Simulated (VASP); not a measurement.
Runs of VASP 6.6.1 on V. Symmetry: Im-3m, No. 229, cubic system. The conventional cell has a = 3.027 Å, b = 3.027 Å, c = 3.027 Å, α = 90.00°, β = 90.00°, γ = 90.00°. V (site symmetry m-3m) has 14 V at 2.62 to 3.03 Å within 3.5 Å. 

```csv
spin,fixed moment (μB),pressure (GPa),moment (μB)
"collinear, ferromagnetic start",0.9,-1.0,0.90
"collinear, ferromagnetic start",0.6,(a),0.60
"collinear, ferromagnetic start",1.2,2.5,1.20
"collinear, ferromagnetic start",0.3,-4.4,0.30
collinear,0.15,(b),0.15
```

Alike in all rows: task single point; level PBE; potentials or basis VASP PAW PBE potentials, release 64 (V_sv); cell as given; k mesh 12 × 12 × 12; cutoff (eV) 500; smearing fermi-dirac 0.1 eV.

Task: Fill in the values left out.

Result: (a) -3.4; (b) -4.7.

Caveats: the total moment is fixed, so each spin has its own Fermi level and the state may be an excited one; the cell stands under tension (at least some runs).

Time and hardware: 5 timed runs behind this (PBE single point) needed 22 to 32 s of wall time each (median 27 s), on one MPI rank of various AMD EPYC and Intel Xeon processors. Launch command: `mpirun -np 1 vasp_std > vasp.out`. The hosts were shared, so the times are rough.
